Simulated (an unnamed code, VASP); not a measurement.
**One calculation of KSnS3, two programs**

File INCAR:

```
PREC = Accurate ; ENCUT = 600
EDIFF = 1E-7 ; ISMEAR = 0
SIGMA = 0.1 ; LREAL = False
LASPH = True ; NELM = 60
ALGO = Normal ; ISIF = 3
LWAVE = False ; LCHARG = False
GGA = PE ; IBRION = 2
NSW = 90 ; EDIFFG = -0.04
```

The input KPOINTS:

```
regular mesh
0
Gamma
  4 4 2
```

Contents of POSCAR:

```
KSnS3
1.0
    4.0432609700      0.0000000000      0.0000000000
    0.0000000000      4.0432609700      0.0000000000
    0.0000000000      0.0000000000      8.4062390000
K Sn S
1 1 3
Direct
    0.5000000000      0.5000000000      0.0000000000
    0.0000000000      0.0000000000      0.5000000000
    0.5000000000      0.5000000000      0.2602356600
    0.5000000000      0.5000000000      0.7397643400
    0.5000000000      0.5000000000      0.5000000000
```

Input for the unnamed code:

```yaml
crystal:
  lattice:
    - [4.04326097, 0.0, 0.0]
    - [0.0, 4.04326097, 0.0]
    - [0.0, 0.0, 8.406239]
  atoms:
    - { symbol: K, position: [0.5, 0.5, 0.0] }
    - { symbol: Sn, position: [0.0, 0.0, 0.5] }
    - { symbol: S, position: [0.5, 0.5, 0.26023566] }
    - { symbol: S, position: [0.5, 0.5, 0.73976434] }
    - { symbol: S, position: [0.5, 0.5, 0.5] }
basis:
  ecutwfc: 420
kpoints:
  mp_grid: { grid: [4, 4, 2] }
hamiltonian:
  xc: pbe
scf:
  occupations: { method: gaussian, width: 0.1 }
  lower_state_search: "off"
output:
  forces: true
  stress: true
  eigenvalues: true
relax:
  adjacent_minimum: "off"
  f_tol: 0.04
  max_steps: 70
  cell: { stress_tol: 0.4 }
```

Alike in both runs: task relaxation of cell and atoms; functional PBE; k mesh 4 × 4 × 2; occupations gaussian, width 0.1 eV; no spin polarisation.

|  | VASP | unnamed code |
| --- | --- | --- |
| version | VASP 6.6.1 | unnamed code |
| potentials or method | VASP PAW PBE potentials, release 64 (K_sv, Sn_d, S), cutoff 600 eV | scalar-relativistic, plane waves, PAW |
| valence electrons in the cell | 41 | 41 |

```csv
,VASP,unnamed code,unnamed code less VASP
"gap on the k mesh at the Fermi level, each at its own relaxed structure (eV)",none,none,-
relaxed volume (Å³/atom),33.26,33.26,-0.008
relaxed cell length with the largest relative difference (Å),10.304,10.299,-0.0052
```

A gap of «none» marks a metal or a gap that the smearing closes.

The k mesh is coarse, so the values compare programs but aren't converged. Noted on VASP's run: the volume moved by over 15 %.

Wall times: PBE cell relaxation in the unnamed code, 42 s on one thread of Intel Xeon Platinum 8259CL (Skylake/Cascade Lake). Each time covers all that its run computed. The hosts were shared, so the times are rough. The unnamed code was a development build.
